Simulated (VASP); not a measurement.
Sc3As, 4 atoms in the cell. Symmetry: Fm-3m, No. 225, cubic system. The conventional cell has a = 6.866 Å, b = 6.866 Å, c = 6.866 Å, α = 90.00°, β = 90.00°, γ = 90.00°. Sc (site symmetry -43m) has 10 Sc at 2.97 to 3.43 Å and 4 As at 2.97 Å within 3.9 Å. Within 3.9 Å of Sc (site symmetry m-3m) lie 8 Sc at 2.97 Å and 6 As at 3.43 Å. Within 3.9 Å of As (site symmetry m-3m) lie 14 Sc at 2.97 to 3.43 Å. The cell was generated, and may not be a known phase.

- Program: VASP 6.6.1
- Task: single point
- Functional: PBE
- Potentials or basis: VASP PAW PBE potentials, release 64 (Sc_sv, As)
- Cutoff: 520 eV
- k mesh: 12 × 12 × 12
- Occupations: gaussian, width 0.1 eV
- Spin: collinear spin
- Starting moments: [0.31, 0.31, 0.6, 0.0] μB
- Dipole correction: no
- Further INCAR settings: ALGO = Fast; EDIFF = 1e-06; NBANDS = 31

Potentials or basis: VASP PAW PBE potentials, release 64 (Sc_sv, As).

The run is started by

```console
$ cat potpaw_PBE.64/Sc_sv/POTCAR potpaw_PBE.64/As/POTCAR > POTCAR
$ mpirun -np 1 vasp_std > vasp.out
```

Hardware: 1 thread of Intel Xeon 8481C, with other jobs on the host.

Task: Estimate the wall time of this run.

Result: Wall time 12 min on 1 thread of Intel Xeon 8481C, on a shared host, peak memory 0.42 GiB. Counts: scf iterations 22, k points 72.
